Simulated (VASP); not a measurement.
# Br (Im-3m) in VASP: single point with PBE

Aim: the single point of Br with PBE.

Everything below comes from runs of VASP 6.6.1. Logs are shortened: lines on timing, memory, paths and dates and some standing lists are left out, and cuts for length are marked.

**1. The cell of the first run**

It takes space group Im-3m (No. 229, cubic). Conventional cell: a = 2.792 Å, b = 2.792 Å, c = 2.792 Å, α = 90.00°, β = 90.00°, γ = 90.00°. Br (site symmetry m-3m) has 14 Br at 2.42 to 2.79 Å within 3.2 Å.

**2. Single point, PBE**

INCAR

```
PREC     = Accurate       # precision mode
ENCUT    = 500            # plane-wave cutoff, eV
EDIFF    = 1E-6           # SCF threshold, eV
ISMEAR   = -1             # smearing method
SIGMA    = 0.05           # smearing width, eV
LREAL    = False          # projectors in reciprocal space
LASPH    = True           # aspherical terms in the spheres
NELM     = 120            # most SCF steps
ALGO     = Normal         # electronic algorithm
ISIF     = 2              # what is computed and relaxed
LWAVE    = False          # write WAVECAR
LCHARG   = True           # write CHGCAR
GGA      = PE             # functional
LELF     = True           # ELF
LVHAR    = True         
NBANDS   = 10             # bands
GGA_COMPAT= False
```

KPOINTS

```
regular mesh
0
Gamma
  19 19 19
```

POSCAR

```
Br
1.0
   -1.3959852049      1.3959852049      1.3959852049
    1.3959852049     -1.3959852049      1.3959852049
    1.3959852049      1.3959852049     -1.3959852049
Br
1
Direct
    0.0000000000      0.0000000000      0.0000000000
```

Potentials or basis: VASP PAW PBE potentials, release 64 (Br).

The run is started by

```sh
cat potpaw_PBE.64/Br/POTCAR > POTCAR
mpirun -np 1 vasp_std > vasp.out
```

OUTCAR:

```text
PREC = Accurate
   ENCUT = 500
   EDIFF = 1E-6
   ISMEAR = -1
   LREAL = False
   LASPH = True
   NELM = 120
   ISIF = 2
   GGA = PE

 ion  position               nearest neighbor table
   1  0.000  0.000  0.000-

  LATTYP: Found a body centered cubic cell.
 ALAT       =     2.7919704098

  Lattice vectors:

 A1 = (  -1.3959852049,   1.3959852049,   1.3959852049)
 A2 = (   1.3959852049,  -1.3959852049,   1.3959852049)
 A3 = (   1.3959852049,   1.3959852049,  -1.3959852049)

Analysis of symmetry for initial positions (statically):
=====================================================================
 Subroutine PRICEL returns:
 Original cell was already a primitive cell.

 Routine SETGRP: Setting up the symmetry group for a
 body centered cubic supercell.

 Subroutine GETGRP returns: Found 48 space group operations
 (whereof 48 operations were pure point group operations)
 out of a pool of 48 trial point group operations.

The static configuration has the point symmetry O_h .

Analysis of symmetry for dynamics (positions and initial velocities):
=====================================================================
 Subroutine PRICEL returns:
 Original cell was already a primitive cell.

 Routine SETGRP: Setting up the symmetry group for a
 body centered cubic supercell.

 Subroutine GETGRP returns: Found 48 space group operations
 (whereof 48 operations were pure point group operations)
 out of a pool of 48 trial point group operations.

The dynamic configuration has the point symmetry O_h .

 Subroutine INISYM returns: Found 48 space group operations
 (whereof 48 operations are pure point group operations),
 and found     1 'primitive' translations

----------------------------------------------------------------------------------------

                                     Primitive cell

  volume of cell :      10.8818

  direct lattice vectors                    reciprocal lattice vectors
    -1.395985205  1.395985205  1.395985205     0.000000000  0.358169985  0.358169985
     1.395985205 -1.395985205  1.395985205     0.358169985  0.000000000  0.358169985
     1.395985205  1.395985205 -1.395985205     0.358169985  0.358169985  0.000000000

  length of vectors
     2.417917302  2.417917302  2.417917302     0.506528851  0.506528851  0.506528851

  position of ions in fractional coordinates (direct lattice)
     0.000000000  0.000000000  0.000000000

  ion indices of the primitive-cell ions
   primitive index   ion index
                 1           1

----------------------------------------------------------------------------------------

 KPOINTS: regular mesh

Automatic generation of k-mesh.
 Grid dimensions read from file:
 generate k-points for:   19   19   19

 Generating k-lattice:

  Cartesian coordinates                     Fractional coordinates (reciprocal lattice)
     0.000000000  0.018851052  0.018851052     0.052631579  0.000000000  0.000000000
     0.018851052  0.000000000  0.018851052     0.000000000  0.052631579  0.000000000
     0.018851052  0.018851052  0.000000000     0.000000000  0.000000000  0.052631579

  Length of vectors
     0.026659413  0.026659413  0.026659413

  Shift w.r.t. Gamma in fractional coordinates (k-lattice)
     0.000000000  0.000000000  0.000000000

 Subroutine IBZKPT returns following result:
 ===========================================

 Found    220 irreducible k-points:

 Following reciprocal coordinates:
            Coordinates               Weight
  0.000000  0.000000  0.000000      1.000000
  0.052632  0.000000  0.000000     12.000000
  0.105263  0.000000  0.000000     12.000000
  0.157895  0.000000  0.000000     12.000000
  0.210526  0.000000  0.000000     12.000000
  0.263158  0.000000  0.000000     12.000000
[... 16 lines left out ...]
  0.263158  0.105263 -0.000000     48.000000
  0.315789  0.105263 -0.000000     48.000000
 [... further k-points ...]
   k-points           NKPTS =    220   k-points in BZ     NKDIM =    220   number of bands    NBANDS=     10
   number of dos      NEDOS =    301   number of ions     NIONS =      1
   total plane-waves  NPLWV =   5832
   dimension x,y,z NGX =    18 NGY =   18 NGZ =   18
   dimension x,y,z NGXF=    36 NGYF=   36 NGZF=   36
   ions per type =               1
   NGX,Y,Z   is equivalent  to a cutoff of  12.38, 12.38, 12.38 a.u.
   NGXF,Y,Z  is equivalent  to a cutoff of  24.75, 24.75, 24.75 a.u.
 SYSTEM =  unknown system
   PREC   = accura    normal or accurate (medium, high low for compatibility)
   ISTART =      0    job   : 0-new  1-cont  2-samecut
   ICHARG =      2    charge: 1-file 2-atom 10-const
   ISPIN  =      1    spin polarized calculation?
   LNONCOLLINEAR =      F non collinear calculations
   LSORBIT =      F    spin-orbit coupling
   LASPH  =      T    aspherical Exc in radial PAW
   ENCUT  =  500.0 eV  36.75 Ry    6.06 a.u.   4.41  4.41  4.41*2*pi/ulx,y,z
   NELM   =    120;   NELMIN=  2; NELMDL= -5     # of ELM steps
   EDIFF  = 0.1E-05   stopping-criterion for ELM
   LREAL  =      F    real-space projection
   EDIFFG = 0.1E-04   stopping-criterion for IOM
   NSW    =      0    number of steps for IOM
   IBRION =     -1    ionic relax: 0-MD 1-quasi-New 2-CG
   NFREE  =      0    steps in history (QN), initial steepest desc. (CG)
   ISIF   =      2    stress and relaxation
   ISYM   =      2    0-nonsym 1-usesym 2-fastsym
   POTIM  = 0.5000    time-step for ionic-motion
   TEBEG  =    0.0;   TEEND  =   0.0 temperature during run
   PSTRESS=    0.0 pullay stress
   NELECT =       7.0000    total number of electrons
   NUPDOWN=      -1.0000    fix difference up-down
   EMIN   =  10.00;   EMAX   =-10.00  energy-range for DOS
   EFERMI =   0.00;   METHOD = LEGACY
   ISMEAR =    -1;   SIGMA  =   0.05  broadening in eV -4-tet -1-fermi 0-gaus
   EFERMI_NEDOS =   21; number of points for ismear=-14 and -15
   IALGO  =     38    algorithm
   IMIX   =      4    mixing-type and parameters
     AMIX     =   0.40;   BMIX     =  1.00
     AMIX_MAG =   1.60;   BMIX_MAG =  1.00
  volume/ion in A,a.u.               =      10.88        73.43
  Fermi-wavevector in a.u.,A,eV,Ry     =   1.413210  2.670580 27.173045  1.997162
  Thomas-Fermi vector in A             =   2.534879
   LORBIT       =      0    0 simple, 1 ext, 2 COOP (PROOUT), +10 PAW based schemes
   GGA     = PE    functional components
   LHFCALC =     F    Hartree Fock is set to
   AEXX    =    0.0000 exact exchange contribution
   IVDW    =     0    specifies the selected vdW correction
   LEPSILON=     F    determine dielectric tensor
   LRPA    =     F    only Hartree local field effects (RPA)
 non-spin polarized calculation
  energy-cutoff  :      500.00
  volume of cell :       10.88
 maximum number of plane-waves:       285
 NGX is ok and might be reduce to    18

 number of electron       7.0000000 magnetization

 Free energy of the ion-electron system (eV)
  ---------------------------------------------------
  ext. energy  EPLUGINS =         0.00000000
  ---------------------------------------------------
  free energy    TOTEN  =         3.92925453 eV

  energy without entropy =        3.93366594  energy(sigma->0) =        3.93146024

 E-fermi :  16.4546     XC(G=0): -13.8383

 val. band max:       16.4527250511   @ k =   0.3158   0.0526   0.0526
 cond. band min:      16.4669386491   @ k =  -0.4211  -0.4737   0.1053
 fundamental gap:      0.0142135981
 Fermi energy:        16.4545977463

 k-point     1 :       0.0000    0.0000    0.0000
  band No.  band energies     occupation
      1     -10.0070      2.00000
      2      20.4128      0.00000
      3      20.4128      0.00000
      4      20.4128      0.00000
      5      29.0406      0.00000
      6      29.0406      0.00000
      7      29.0406      0.00000
      8      33.3852      0.00000
      9      33.3852      0.00000
     10      34.7878      0.00000

 k-point     2 :       0.0526    0.0000    0.0000
  band No.  band energies     occupation
      1      -9.9041      2.00000
      2      19.6983      0.00000
      3      20.0595      0.00000
      4      20.3405      0.00000
      5      28.5634      0.00000
      6      28.8961      0.00000
      7      29.5771      0.00000
      8      32.1089      0.00000
      9      32.7879      0.00000
     10      35.4674      0.00000

 k-point     3 :       0.1053    0.0000    0.0000
  band No.  band energies     occupation
      1      -9.5957      2.00000
      2      17.8817      0.00000
      3      19.2024      0.00000
      4      20.1298      0.00000
      5      27.5363      0.00000
      6      28.0521      0.00000
      7      30.9859      0.00000
      8      31.6972      0.00000
      9      32.1486      0.00000
     10      37.1070      0.00000

 k-point     4 :       0.1579    0.0000    0.0000
  band No.  band energies     occupation
      1      -9.0831      2.00000
      2      15.4993      2.00000
      3      18.1604      0.00000
      4      19.8022      0.00000
      5      26.4109      0.00000
      6      26.8061      0.00000
      7      31.8695      0.00000
      8      32.1356      0.00000
      9      32.9476      0.00000
     10      39.0318      0.00000

 k-point     5 :       0.2105    0.0000    0.0000
  band No.  band energies     occupation
      1      -8.3690      2.00000
      2      12.9054      2.00000
      3      17.1276      0.00000
      4      19.3969      0.00000
      5      25.3639      0.00000
      6      25.6388      0.00000
      7      31.9764      0.00000
      8      32.8642      0.00000
      9      35.2669      0.00000
     10      40.8997      0.00000

 k-point     6 :       0.2632    0.0000    0.0000
  band No.  band energies     occupation
      1      -7.4582      2.00000
      2      10.2915      2.00000
      3      16.1989      1.98804
      4      18.9649      0.00000
      5      24.4584      0.00000
      6      24.6568      0.00000
      7      32.4443      0.00000
      8      33.7622      0.00000
      9      37.8474      0.00000
     10      42.7576      0.00000
[... 183 lines left out ...]
 k-point    21 :       0.1579    0.1053    0.0000
  band No.  band energies     occupation
      1      -8.0641      2.00000
      2      12.7027      2.00000
      3      15.7007      2.00000
      4      18.3740      0.00000
      5      25.8223      0.00000
      6      27.0687      0.00000
      7      30.9065      0.00000
      8      33.5894      0.00000
      9      35.7548      0.00000
     10      39.4944      0.00000

 k-point    22 :       0.2105    0.1053    0.0000
  band No.  band energies     occupation
      1      -7.1562      2.00000
      2      10.3378      2.00000
      3      14.5352      2.00000
      4      17.8048      0.00000
      5      25.1163      0.00000
      6      26.7699      0.00000
      7      31.0683      0.00000
      8      35.4704      0.00000
      9      37.0580      0.00000
     10      41.7044      0.00000

 k-point    23 :       0.2632    0.1053   -0.0000
  band No.  band energies     occupation
      1      -6.0639      2.00000
      2       7.9337      2.00000
      3      13.6374      2.00000
      4      17.2939      0.00000
      5      24.4725      0.00000
      6      26.5054      0.00000
      7      31.5245      0.00000
      8      37.2185      0.00000
      9      38.8696      0.00000
     10      42.6236      0.00000

 k-point    24 :       0.3158    0.1053   -0.0000
  band No.  band energies     occupation
      1      -4.8128      2.00000
      2       5.6378      2.00000
      3      12.9765      2.00000
      4      16.8792      0.00041
      5      23.9603      0.00000
      6      26.2595      0.00000
      7      32.3421      0.00000
      8      38.6305      0.00000
      9      40.0699      0.00000
     10      42.4571      0.00000

 [... further k-points ...]

------------------------ aborting loop because EDIFF is reached ----------------------------------------

  FORCE on cell =-STRESS in cart. coord.  units (eV):
  Direction    XX          YY          ZZ          XY          YZ          ZX
  --------------------------------------------------------------------------------------
  -------------------------------------------------------------------------------------
  Total       15.6628005     15.6628005     15.6628005     -0.0000000      0.0000000     -0.0000000
  in kB     2306.0969403   2306.0969403   2306.0969403     -0.0000000      0.0000000     -0.0000000
  external PRESSURE =    2306.0969403 kB  Pullay stress =       0.0000000 kB

 VOLUME and BASIS-vectors are now :
 -----------------------------------------------------------------------------
  energy-cutoff  :      500.00
  volume of cell :       10.88
      direct lattice vectors                 reciprocal lattice vectors
    -1.395985205  1.395985205  1.395985205     0.000000000  0.358169985  0.358169985
     1.395985205 -1.395985205  1.395985205     0.358169985  0.000000000  0.358169985
     1.395985205  1.395985205 -1.395985205     0.358169985  0.358169985  0.000000000

 POSITION                                       TOTAL-FORCE (eV/Angst)
 -----------------------------------------------------------------------------------
      0.00000      0.00000      0.00000         0.000000     -0.000000      0.000000
 -----------------------------------------------------------------------------------
    total drift:                                0.000000     -0.000000      0.000000

  FREE ENERGIE OF THE ION-ELECTRON SYSTEM (eV)
  ---------------------------------------------------
  free  energy   TOTEN  =         3.9292545274 eV

  energy  without entropy=        3.9336659431  energy(sigma->0) =        3.93146024
```

It took 18 s on 1 thread of Intel Xeon 8481C, shared host; peak memory 0.13 GiB.

Results:

| Item | Value |
| --- | --- |
| Free energy | 3.9293 eV |
| Pressure | 230.6 GPa |
| Band gap on the k mesh | zero (an odd number of electrons rules out a gap without spin polarisation) |

Levels at points of the mesh, in eV from the Fermi level:
| k point | band 1 | band 2 | band 3 | band 4 | band 5 | band 6 | band 7 | band 8 | band 9 |
| --- | --- | --- | --- | --- | --- | --- | --- | --- | --- |
| (0.00, 0.00, 0.00) | -26.46 | 3.96 | 3.96 | 3.96 | 12.59 | 12.59 | 12.59 | 16.93 | 16.93 |

Caveat: the cell stands under pressure; an odd number of electrons without spin polarisation forces a metal; a magnetic or distorted state may lie lower.
